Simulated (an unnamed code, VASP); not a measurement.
# AlFe3B: VASP beside the unnamed code

```
CELL_PARAMETERS angstrom
3.81382 0.00000 0.00000
0.00000 3.81382 0.00000
0.00000 0.00000 3.81382
ATOMIC_POSITIONS crystal
Al 0.50000 0.50000 0.50000
Fe 0.50000 0.00000 0.00000
Fe 0.00000 0.50000 0.00000
Fe 0.00000 0.00000 0.50000
B 0.00000 0.00000 0.00000
```

Alike in both runs: functional PBE; k mesh 10 × 10 × 10; occupations gaussian, width 0.1 eV; collinear spin.

The unnamed code relaxed the structure, and its values are those at the end. VASP's run is a single point on that final structure, the one shown.

|  | VASP | unnamed code |
| --- | --- | --- |
| version | VASP 6.6.1 | unnamed code |
| potentials or method | VASP PAW PBE potentials, release 64 (Al, Fe, B) | scalar-relativistic, plane waves, PAW |
| plane-wave cutoff (eV) | 520 | 420 |
| valence electrons in the cell | 30 | 54 |

|  | VASP | unnamed code | unnamed code less VASP |
| --- | --- | --- | --- |
| gap on the k mesh at the Fermi level (eV) | none | none | - |
| pressure (GPa) | 0.4 | 0.0 | -0.43 |
| net moment per atom (μB) | 0.82 | 0.82 | 0.000 |
| size of the moment on the site where the two differ most (μB) | 1.47 | 1.37 | -0.097 |

Site moments also hang on the region over which each program counts them. A gap of «none» marks a metal or a gap that the smearing closes. The functional is the same, so the differences come from potentials, cutoffs and numerics. VASP's potentials hold 30 valence electrons a cell and the unnamed code's 54, so a difference there can come from the potentials and not from the codes.

Time and hardware:

|  | VASP | unnamed code |
| --- | --- | --- |
| wall time | not given | 72 s |
| run on | 1 core | 1 thread |
| processor | Intel Xeon 6975P-C (Granite Rapids) | Arm Neoverse V1 |
| launch command | `mpirun -np 1 vasp_std > vasp.out` | `dft run input.yaml --threads 1 --pin off --max-ram 2560MiB --backend cpu --events-out ev --progress --plain --runs-dir out` |

Each run was timed once on a host shared with other jobs, which can slow it. The unnamed code's time covers its whole relaxation, of 4 steps. The unnamed code was a development build. These times show the scale of the cost.
